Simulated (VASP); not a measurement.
# Al (Fm-3m) in VASP: single point with RPBE+D3(BJ)

Aim: the single point of Al with RPBE+D3(BJ).

All numbers are computed with VASP 6.6.1; they aren't measurements. Logs are shortened: lines on timing, memory, paths and dates and some standing lists are left out, and cuts for length are marked.

## Step 1: The cell of the first run

Symmetry: Fm-3m, No. 225, cubic system. Conventional cell: a = 4.048 Å, b = 4.048 Å, c = 4.048 Å, α = 90.00°, β = 90.00°, γ = 90.00°. Within 3.8 Å of Al (site symmetry m-3m) lie 12 Al at 2.86 Å.

## Step 2: Single point, RPBE+D3(BJ)

INCAR reads:

```
SYSTEM = Al
ALGO = Normal ; EDIFF = 1E-6
ENCUT = 500 ; GGA = RP
GGA_COMPAT = .False. ; ISIF = 2
ISMEAR = 0 ; IVDW = 12
LASPH = .True. ; LCHARG = .True.
LELF = .True. ; LREAL = .False.
LVHAR = .True. ; LWAVE = .False.
NBANDS = 22 ; NELM = 120
PREC = Accurate ; SIGMA = 0.15
```

KPOINTS reads:

```
k-points
0
Gamma
  10 10 10
  0 0 0
```

POSCAR reads:

```
Al
1.0
   -4.0479600000      4.0479600000      0.0000000000
   -4.0479600000      0.0000000000      4.0479600000
    0.0000000000      4.0479600000      4.0479600000
Al
8
Direct
    0.0000000000      0.0000000000      0.0000000000
    0.5000000000      0.0000000000      0.0000000000
    0.0000000000      0.5000000000      0.0000000000
    0.0000000000      0.0000000000      0.5000000000
    0.5000000000      0.5000000000      0.0000000000
    0.5000000000      0.0000000000      0.5000000000
    0.0000000000      0.5000000000      0.5000000000
    0.5000000000      0.5000000000      0.5000000000
```

Potentials or basis: VASP PAW PBE potentials, release 64 (Al).

Command:

```bash
$ cat potpaw_PBE.64/Al/POTCAR > POTCAR
$ mpirun -np 1 vasp_std > vasp.out
```

OUTCAR:

```text
SYSTEM = Al
   EDIFF = 1E-6
   ENCUT = 500
   GGA = RP
   ISIF = 2
   ISMEAR = 0
   IVDW = 12
   LASPH = .True.
   LREAL = .False.
   NELM = 120
   PREC = Accurate
 IVDW          = 12

 ion  position               nearest neighbor table
   1  0.000  0.000  0.000-   2 2.86   3 2.86   4 2.86   4 2.86   6 2.86   7 2.86   3 2.86   5 2.86
                             7 2.86   2 2.86   5 2.86   6 2.86
   2  0.500  0.000  0.000-   1 2.86   5 2.86   6 2.86   4 2.86   6 2.86   8 2.86   3 2.86   5 2.86
                             8 2.86   1 2.86   3 2.86   4 2.86
   3  0.000  0.500  0.000-   1 2.86   5 2.86   7 2.86   4 2.86   7 2.86   8 2.86   1 2.86   2 2.86
                             4 2.86   2 2.86   5 2.86   8 2.86
   4  0.000  0.000  0.500-   1 2.86   6 2.86   7 2.86   1 2.86   2 2.86   3 2.86   3 2.86   7 2.86
                             8 2.86   2 2.86   6 2.86   8 2.86
   5  0.500  0.500  0.000-   2 2.86   3 2.86   8 2.86   6 2.86   7 2.86   8 2.86   1 2.86   2 2.86
                             6 2.86   1 2.86   3 2.86   7 2.86
   6  0.500  0.000  0.500-   2 2.86   4 2.86   8 2.86   1 2.86   2 2.86   5 2.86   5 2.86   7 2.86
                             8 2.86   1 2.86   4 2.86   7 2.86
   7  0.000  0.500  0.500-   3 2.86   4 2.86   8 2.86   1 2.86   3 2.86   5 2.86   1 2.86   4 2.86
                             6 2.86   5 2.86   6 2.86   8 2.86
   8  0.500  0.500  0.500-   5 2.86   6 2.86   7 2.86   2 2.86   3 2.86   5 2.86   2 2.86   4 2.86
                             6 2.86   3 2.86   4 2.86   7 2.86

  LATTYP: Found a face centered cubic cell.
 ALAT       =     8.0959200000

  Lattice vectors:

 A1 = (  -4.0479600000,   4.0479600000,   0.0000000000)
 A2 = (  -4.0479600000,   0.0000000000,   4.0479600000)
 A3 = (   0.0000000000,   4.0479600000,   4.0479600000)

Analysis of symmetry for initial positions (statically):
=====================================================================
 Subroutine PRICEL returns following result:

  LATTYP: Found a face centered cubic cell.
 ALAT       =     4.0479600000

  Lattice vectors:

 A1 = (  -2.0239800000,   2.0239800000,   0.0000000000)
 A2 = (  -2.0239800000,   0.0000000000,   2.0239800000)
 A3 = (   0.0000000000,   2.0239800000,   2.0239800000)

   8 primitive cells build up your supercell.

 Routine SETGRP: Setting up the symmetry group for a
 face centered cubic supercell.

 Subroutine GETGRP returns: Found 48 space group operations
 (whereof 48 operations were pure point group operations)
 out of a pool of 48 trial point group operations.

The static configuration has the point symmetry O_h .

Analysis of symmetry for dynamics (positions and initial velocities):
=====================================================================
 Subroutine PRICEL returns following result:

  LATTYP: Found a face centered cubic cell.
 ALAT       =     4.0479600000

  Lattice vectors:

 A1 = (  -2.0239800000,   2.0239800000,   0.0000000000)
 A2 = (  -2.0239800000,   0.0000000000,   2.0239800000)
 A3 = (   0.0000000000,   2.0239800000,   2.0239800000)

   8 primitive cells build up your supercell.

 Routine SETGRP: Setting up the symmetry group for a
 face centered cubic supercell.

 Subroutine GETGRP returns: Found 48 space group operations
 (whereof 48 operations were pure point group operations)
 out of a pool of 48 trial point group operations.

The dynamic configuration has the point symmetry O_h .

 Subroutine INISYM returns: Found 48 space group operations
 (whereof 48 operations are pure point group operations),
 and found     8 'primitive' translations

----------------------------------------------------------------------------------------

                                     Primitive cell

  volume of cell :      16.5824

  direct lattice vectors                    reciprocal lattice vectors
    -2.023980000  2.023980000  0.000000000    -0.247038014  0.247038014 -0.247038014
    -2.023980000  0.000000000  2.023980000    -0.247038014 -0.247038014  0.247038014
     0.000000000  2.023980000  2.023980000     0.247038014  0.247038014  0.247038014

  length of vectors
     2.862339966  2.862339966  2.862339966     0.427882392  0.427882392  0.427882392

  position of ions in fractional coordinates (direct lattice)
     0.000000000  0.000000000  0.000000000

  ion indices of the primitive-cell ions
   primitive index   ion index
                 1           1

----------------------------------------------------------------------------------------

 KPOINTS: k-points

Automatic generation of k-mesh.
 Grid dimensions read from file:
 generate k-points for:   10   10   10

 Generating k-lattice:

  Cartesian coordinates                     Fractional coordinates (reciprocal lattice)
    -0.012351901  0.012351901 -0.012351901     0.100000000  0.000000000  0.000000000
    -0.012351901 -0.012351901  0.012351901     0.000000000  0.100000000  0.000000000
     0.012351901  0.012351901  0.012351901     0.000000000  0.000000000  0.100000000

  Length of vectors
     0.021394120  0.021394120  0.021394120

  Shift w.r.t. Gamma in fractional coordinates (k-lattice)
     0.000000000  0.000000000  0.000000000

 Subroutine IBZKPT returns following result:
 ===========================================

 Found     47 irreducible k-points:

 Following reciprocal coordinates:
            Coordinates               Weight
  0.000000  0.000000  0.000000      1.000000
  0.100000  0.000000  0.000000      8.000000
  0.200000  0.000000  0.000000      8.000000
  0.300000  0.000000  0.000000      8.000000
  0.400000  0.000000  0.000000      8.000000
  0.500000  0.000000  0.000000      4.000000
[... 16 lines left out ...]
  0.300000  0.300000  0.000000      6.000000
  0.400000  0.300000  0.000000     24.000000
 [... further k-points ...]
   k-points           NKPTS =     47   k-points in BZ     NKDIM =     47   number of bands    NBANDS=     22
   number of dos      NEDOS =    301   number of ions     NIONS =      8
   total plane-waves  NPLWV =  74088
   dimension x,y,z NGX =    42 NGY =   42 NGZ =   42
   dimension x,y,z NGXF=    84 NGYF=   84 NGZF=   84
   ions per type =               8
   NGX,Y,Z   is equivalent  to a cutoff of  12.20, 12.20, 12.20 a.u.
   NGXF,Y,Z  is equivalent  to a cutoff of  24.39, 24.39, 24.39 a.u.
 SYSTEM =  Al
   PREC   = accura    normal or accurate (medium, high low for compatibility)
   ISTART =      0    job   : 0-new  1-cont  2-samecut
   ICHARG =      2    charge: 1-file 2-atom 10-const
   ISPIN  =      1    spin polarized calculation?
   LNONCOLLINEAR =      F non collinear calculations
   LSORBIT =      F    spin-orbit coupling
   LASPH  =      T    aspherical Exc in radial PAW
   ENCUT  =  500.0 eV  36.75 Ry    6.06 a.u.  10.44 10.44 10.44*2*pi/ulx,y,z
   NELM   =    120;   NELMIN=  2; NELMDL= -5     # of ELM steps
   EDIFF  = 0.1E-05   stopping-criterion for ELM
   LREAL  =      F    real-space projection
[... 7 lines left out ...]
   TEBEG  =    0.0;   TEEND  =   0.0 temperature during run
   PSTRESS=    0.0 pullay stress
   NELECT =      24.0000    total number of electrons
   NUPDOWN=      -1.0000    fix difference up-down
   EMIN   =  10.00;   EMAX   =-10.00  energy-range for DOS
   EFERMI =   0.00;   METHOD = LEGACY
   ISMEAR =     0;   SIGMA  =   0.15  broadening in eV -4-tet -1-fermi 0-gaus
   EFERMI_NEDOS =   21; number of points for ismear=-14 and -15
   IALGO  =     38    algorithm
   IMIX   =      4    mixing-type and parameters
     AMIX     =   0.40;   BMIX     =  1.00
     AMIX_MAG =   1.60;   BMIX_MAG =  1.00
  volume/ion in A,a.u.               =      16.58       111.90
  Fermi-wavevector in a.u.,A,eV,Ry     =   0.925903  1.749704 11.664236  0.857297
  Thomas-Fermi vector in A             =   2.051808
   LORBIT       =      0    0 simple, 1 ext, 2 COOP (PROOUT), +10 PAW based schemes
   GGA     = RP    functional components
   LHFCALC =     F    Hartree Fock is set to
   AEXX    =    0.0000 exact exchange contribution
   IVDW    =    12    specifies the selected vdW correction
   LEPSILON=     F    determine dielectric tensor
   LRPA    =     F    only Hartree local field effects (RPA)
 non-spin polarized calculation
 Gauss-broadening in eV      SIGMA  =   0.15
  energy-cutoff  :      500.00
  volume of cell :      132.66
 maximum number of plane-waves:      3395
 NGX is ok and might be reduce to    42

 number of electron      24.0000000 magnetization

 Free energy of the ion-electron system (eV)
  ---------------------------------------------------
  ext. energy  EPLUGINS =         0.00000000
  ---------------------------------------------------
  free energy    TOTEN  =       -28.07354738 eV

  energy without entropy =      -28.03376896  energy(sigma->0) =      -28.05365817

 E-fermi :   8.0886     XC(G=0): -10.1227

 val. band max:        8.0571549267   @ k =  -0.3000   0.2000   0.0000
 cond. band min:       8.0963183742   @ k =  -0.3000   0.3000   0.0000
 fundamental gap:      0.0391634475
 Fermi energy:         8.0885916028

 k-point     1 :       0.0000    0.0000    0.0000
  band No.  band energies     occupation
      1      -3.0608      2.00000
      2       3.4474      2.00000
      3       3.4474      2.00000
      4       3.4474      2.00000
      5       3.4474      2.00000
      6       3.6908      2.00000
[... 14 lines left out ...]
     21      13.6415      0.00000
     22      13.6415      0.00000

 k-point     2 :       0.1000    0.0000    0.0000
  band No.  band energies     occupation
      1      -2.9930      2.00000
      2       2.3258      2.00000
      3       3.1835      2.00000
      4       3.1835      2.00000
      5       3.1835      2.00000
      6       4.0826      2.00000
[... 14 lines left out ...]
     21      13.6994      0.00000
     22      14.4438      0.00000
[... 523 lines left out ...]
     21      13.7749      0.00000
     22      13.7749      0.00000

 k-point    24 :       0.4000    0.3000    0.0000
  band No.  band energies     occupation
      1      -1.9130      2.00000
      2       0.7496      2.00000
      3       0.7515      2.00000
      4       1.6282      2.00000
      5       1.6282      2.00000
      6       2.4992      2.00000
[... 14 lines left out ...]
     21      12.8771      0.00000
     22      12.8771      0.00000

 [... further k-points ...]

------------------------ aborting loop because EDIFF is reached ----------------------------------------

 Edisp (eV)  -14.10328

 E8    (eV) :    -9.3855

  FORCE on cell =-STRESS in cart. coord.  units (eV):
  Direction    XX          YY          ZZ          XY          YZ          ZX
  --------------------------------------------------------------------------------------
  -------------------------------------------------------------------------------------
  Total     -16.05098   -16.05098   -16.05098    -0.00000     0.00000    -0.00000
  in kB    -193.85338  -193.85338  -193.85338    -0.00000     0.00000    -0.00000
  external pressure =     -193.85 kB  Pullay stress =        0.00 kB

 VOLUME and BASIS-vectors are now :
 -----------------------------------------------------------------------------
  energy-cutoff  :      500.00
  volume of cell :      132.66
      direct lattice vectors                 reciprocal lattice vectors
    -4.047960000  4.047960000  0.000000000    -0.123519007  0.123519007 -0.123519007
    -4.047960000  0.000000000  4.047960000    -0.123519007 -0.123519007  0.123519007
     0.000000000  4.047960000  4.047960000     0.123519007  0.123519007  0.123519007

 POSITION                                       TOTAL-FORCE (eV/Angst)
 -----------------------------------------------------------------------------------
      0.00000      0.00000      0.00000        -0.000000      0.000000     -0.000000
     -2.02398      2.02398      0.00000         0.000000     -0.000000      0.000000
     -2.02398      0.00000      2.02398        -0.000000     -0.000000      0.000000
      0.00000      2.02398      2.02398         0.000000      0.000000      0.000000
     -4.04796      2.02398      2.02398        -0.000000     -0.000000      0.000000
     -2.02398      4.04796      2.02398         0.000000     -0.000000     -0.000000
     -2.02398      2.02398      4.04796        -0.000000      0.000000     -0.000000
     -4.04796      4.04796      4.04796         0.000000     -0.000000      0.000000
 -----------------------------------------------------------------------------------
    total drift:                                0.000000      0.000000      0.000000

  FREE ENERGIE OF THE ION-ELECTRON SYSTEM (eV)
  ---------------------------------------------------
  free  energy   TOTEN  =       -42.1768225972 eV

  energy  without entropy=      -42.1370441754  energy(sigma->0) =      -42.15693339
```

Run time: 4 min. Hardware: 1 thread of Intel Xeon 8481C, shared host; peak memory 0.29 GiB.

Results:

* Free energy: -42.1768 eV
* Pressure: -19.4 GPa
* Band gap on the k mesh: zero (bands 12 and 13 overlap by 2.83 eV)
* Dispersion energy per atom: -1.763 eV

Levels at points of the mesh, in eV from the Fermi level:
```csv
k point,band 9,band 10,band 11,band 12,band 13,band 14,band 15,band 16
"(0.00, 0.00, 0.00)",-4.40,-2.97,-2.97,-2.97,-1.63,-1.63,-1.63,5.16
"(0.50, 0.00, 0.00)",-0.80,-0.80,-0.80,-0.80,-0.80,-0.80,3.39,3.39
"(0.50, 0.50, 0.00)",-0.90,-0.90,0.10,0.10,1.12,1.12,1.18,1.18
```

Caveat: the cell stands under tension; the dispersion term is far too large for a dense solid, which distorts pressure and volume; the PAW data sets were made with another functional, which shifts forces and pressure a little.

The gap in the log of VASP goes by the Fermi energy; the results here count the filled bands.